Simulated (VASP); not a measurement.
Input of a VASP 6.6.1 run:

File INCAR:

```
ALGO = Normal
EDIFF = 1E-6
ENCUT = 600
GGA = PE
GGA_COMPAT = False
ISIF = 2
ISMEAR = -1
LASPH = True
LCHARG = False
LMAXMIX = 6
LREAL = False
LWAVE = False
NBANDS = 18
NELM = 200
PREC = Accurate
SIGMA = 0.06122561905347299
```

File KPOINTS:

```
k-points
0
Gamma
  39 39 39
```

File POSCAR:

```
EuO
1.0
    0.0000000000      2.4720283622      2.4720283622
    2.4720283622      0.0000000000      2.4720283622
    2.4720283622      2.4720283622      0.0000000000
Eu O
1 1
Direct
    0.0000000000      0.0000000000      0.0000000000
    0.5000000000      0.5000000000      0.5000000000
```

Potentials or basis: VASP PAW PBE potentials, release 64 (Eu, O).

Launch:

```bash
$ cat potpaw_PBE.64/Eu/POTCAR potpaw_PBE.64/O/POTCAR > POTCAR
$ mpirun -np 1 vasp_std > vasp.out
```

**Question.** What does it give for the pressure?

**Answer.** -6.5 GPa.

**Question.** Predict the band gap on the k mesh.

**Answer.** Zero (an odd number of electrons rules out a gap without spin polarisation).

Caveat: the cell stands under tension; spin-orbit coupling is left out, which moves the levels of the heavy elements; an odd number of electrons without spin polarisation forces a metal; a magnetic or distorted state may lie lower; the run has no spin polarisation; semilocal functionals describe open f shells poorly, which spoils levels, moments and volumes. Spin polarisation is off, so any magnetic state and its effect on volume and gap are missing.

The PBE single point behind this (2 atoms in its input) took 22 min on one MPI rank of Intel Xeon 6975P-C (Granite Rapids). The host was shared with other jobs.
